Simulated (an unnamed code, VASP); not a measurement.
**One calculation of MgS, two programs**

```
Mg S
1.0
     2.74478   -3.33488    0.00000
     2.74478    3.33488    0.00000
    -2.50071    0.00000    4.98496
Mg S
2 2
Direct
  0.78957 0.79575 0.77689
  0.20425 0.21043 0.22311
  0.56421 0.19621 0.61793
  0.80379 0.43579 0.38207
```

Alike in both runs: task relaxation of cell and atoms; functional PBE; k mesh 4 × 4 × 4; occupations gaussian, width 0.1 eV; no spin polarisation.

|  | VASP | unnamed code |
| --- | --- | --- |
| version | VASP 6.6.1 | unnamed code |
| potentials or method | VASP PAW PBE potentials, release 64 (Mg, S), cutoff 600 eV | scalar-relativistic, plane waves, PAW |
| valence electrons in the cell | 16 | 32 |

|  | VASP | unnamed code | unnamed code less VASP |
| --- | --- | --- | --- |
| gap on the k mesh at the Fermi level, each at its own relaxed structure (eV) | 2.72 | 2.72 | +0.005 |
| relaxed volume (Å³/atom) | 17.79 | 17.90 | +0.112 |
| relaxed length of the cell vector where the two differ most in proportion (Å) | 5.201 | 5.215 | +0.0138 |

VASP's potentials hold 16 valence electrons a cell and the unnamed code's 32, so a difference there can come from the potentials and not from the codes.

Noted on VASP's run: the volume moved by over 15 %.

Time and hardware:

|  | VASP | unnamed code |
| --- | --- | --- |
| wall time | not given | 83 s |
| run on | 1 core | 1 thread |
| processor | AMD EPYC 7R13 | Arm Neoverse V1 |
| launch command | `mpirun -np 1 vasp_std > vasp.out` | `dft run input.yaml --threads 1 --pin off --max-ram 2560MiB --backend cpu --events-out ev --progress --plain --runs-dir out` |

Each time is that of a single run on a shared host, so it is rough. The unnamed code's time covers its whole relaxation, of 18 steps. The unnamed code was a development build.
